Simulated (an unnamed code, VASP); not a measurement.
# NiO in VASP and in the unnamed code

```
Ni O
1.0
     1.50317    0.86788    2.45418
    -1.50317    0.86788    2.45418
     0.00000   -5.20177   -0.00197
Ni O
2 2
Cartesian
  1.5032 0.8679 2.4542
  1.5032 -0.8651 4.9074
  0.0000 0.0014 3.6808
  0.0000 -1.7316 6.1340
```

Alike in both runs: functional PBE; k mesh 8 × 8 × 4; occupations gaussian, width 0.1 eV; collinear spin; Hubbard terms Ni d U = 6.2 eV.

The unnamed code relaxed the structure, and its values are those at the end. VASP's run is a single point on that final structure, the one shown.

|  | VASP | unnamed code |
| --- | --- | --- |
| version | VASP 6.6.1 | unnamed code |
| potentials or method | VASP PAW PBE potentials, release 64 (Ni, O) | scalar-relativistic, plane waves, PAW |
| plane-wave cutoff (eV) | 600 | 420 |
| valence electrons in the cell | 32 | 48 |

|  | VASP | unnamed code | unnamed code less VASP |
| --- | --- | --- | --- |
| gap on the k mesh at the Fermi level (eV) | 3.04 | 2.77 | -0.271 |
| least direct gap on the mesh (eV) | 3.71 | 3.54 | -0.172 |
| pressure (GPa) | -8.1 | 0.1 | +8.24 |
| net moment per atom (μB) | 0.00 | 0.00 | 0.000 |
| size of the moment on the site where the two differ most (μB) | 1.76 | 1.68 | -0.074 |

Site moments also hang on the region over which each program counts them. The programs project onto different local orbitals, so the same U acts differently, and such runs can settle in different states. VASP's potentials hold 32 valence electrons a cell and the unnamed code's 48, so a difference there can come from the potentials and not from the codes.

Time and hardware:

|  | VASP | unnamed code |
| --- | --- | --- |
| wall time | not given | 56 s |
| run on | 1 core | 1 thread |
| processor | virtual AMD Turin | Arm Neoverse V2 |
| launch command | `mpirun -np 1 vasp_std > vasp.out` | `dft run input.yaml --threads 1 --pin off --max-ram 3072MiB --backend cpu --events-out ev --progress --plain --runs-dir out` |

Each run was timed once on a host shared with other jobs, which can slow it. The unnamed code's time covers its whole relaxation, of 7 steps. The unnamed code was a development build.
